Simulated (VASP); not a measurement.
Here is a VASP 6.6.1 calculation.

POSCAR

```
Bi
1.0
    0.0000000000      3.6182837686      3.6182837686
    3.6182837686      0.0000000000      3.6182837686
    3.6182837686      3.6182837686      0.0000000000
Bi
2
Direct
    0.1250000000      0.1250000000      0.1250000000
    0.8750000000      0.8750000000      0.8750000000
```

INCAR.step1

```
SYSTEM = Bi
  PREC = Accurate
  ENCUT = 550
  ISMEAR = -1
  SIGMA = 0.1
  LREAL = .FALSE.
  LASPH = .TRUE.
  NELM = 120
  NBANDS = 22
  GGA = PE
  ALGO = Normal
  EDIFF = 1E-5
  LWAVE = .TRUE.
  LCHARG = .FALSE.
  GGA_COMPAT = .FALSE.
```

Contents of INCAR.step2:

```
SYSTEM = Bi
  PREC = Accurate
  ENCUT = 550
  EDIFF = 1E-6
  ISMEAR = -1
  SIGMA = 0.1
  LREAL = .FALSE.
  LASPH = .TRUE.
  NELM = 120
  ALGO = Normal
  ISIF = 2
  LWAVE = .FALSE.
  LCHARG = .FALSE.
  METAGGA = R2SCAN
  LMIXTAU = .TRUE.
  NBANDS = 22
  ISTART = 1
  GGA_COMPAT = .FALSE.
```

KPOINTS

```
Automatic mesh
0
G
  12 12 12
  0 0 0
```

Potentials or basis: VASP PAW PBE potentials, release 64 (Bi_d).

Run with:

```bash
$ cat potpaw_PBE.64/Bi_d/POTCAR > POTCAR
$ cp INCAR.step1 INCAR
$ mpirun -np 1 vasp_std > vasp.out
$ cp INCAR.step2 INCAR
$ mpirun -np 1 vasp_std > vasp.out
```

Q: What does it give for the band gap on the k mesh?

A: Zero (bands 15 and 16 overlap by 1.05 eV).

Q: What does it give for the pressure?

A: -0.1 GPa.

Caveat: the PAW data sets were made with another functional, which shifts forces and pressure a little; spin-orbit coupling is left out, which moves the levels of the heavy elements.

Run time: a run of the r2SCAN single point behind this (2 atoms in its input) took 29 min of wall time on one MPI rank of AMD EPYC 7571. The host was shared, so the time is rough.
